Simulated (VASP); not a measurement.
Set up this calculation in VASP 6.6.1, as the native input.

* Task: single point
* Functional: PBEsol
* Potentials or basis: VASP PAW PBE potentials, release 64 (Al, Co)
* Cutoff: 520 eV
* k mesh: 16 × 16 × 16
* Occupations: gaussian, width 0.15 eV
* Spin: no spin polarisation
* Dipole correction: no
* Further INCAR settings: ALGO = Normal; EDIFF = 1e-06; NBANDS = 13

The structure of AlCo lies in POSCAR:

```
AlCo
1.0
    2.8616942581      0.0000000000      0.0000000000
    0.0000000000      2.8616942581      0.0000000000
    0.0000000000      0.0000000000      2.8616942581
Al Co
1 1
Direct
    0.0000000000      0.0000000000      0.0000000000
    0.5000000000      0.5000000000      0.5000000000
```

This cell differs from its parent crystal: strain +0.015 along x and y, +0.015 along z.

One way to write it, as run:

INCAR

```
ALGO = Normal ; EDIFF = 1E-6
ENCUT = 520 ; GGA = PS
ISIF = 2 ; ISMEAR = 0
LASPH = True ; LCHARG = True
LELF = True ; LREAL = False
LVHAR = True ; LWAVE = False
NBANDS = 13 ; NELM = 100
PREC = Accurate ; SIGMA = 0.15
```

KPOINTS

```
k-points
0
Gamma
  16 16 16
```

Potentials or basis: VASP PAW PBE potentials, release 64 (Al, Co).

Run with:

```bash
$ cat potpaw_PBE.64/Al/POTCAR potpaw_PBE.64/Co/POTCAR > POTCAR
$ mpirun -np 1 vasp_std > vasp.out
```

Results of the run:

- Pressure: -7.2 GPa
- Band gap on the k mesh: zero (bands 6 and 7 overlap by 2.62 eV)

Caveat: the cell differs from its parent crystal (strain +0.015 along x and y, +0.015 along z); the cell stands under tension; the PAW data sets were made with another functional, which shifts forces and pressure a little; the run has no spin polarisation.

It took 37 s on 1 thread of Intel Xeon 8259CL, with other jobs on the host, peak memory 0.18 GiB.
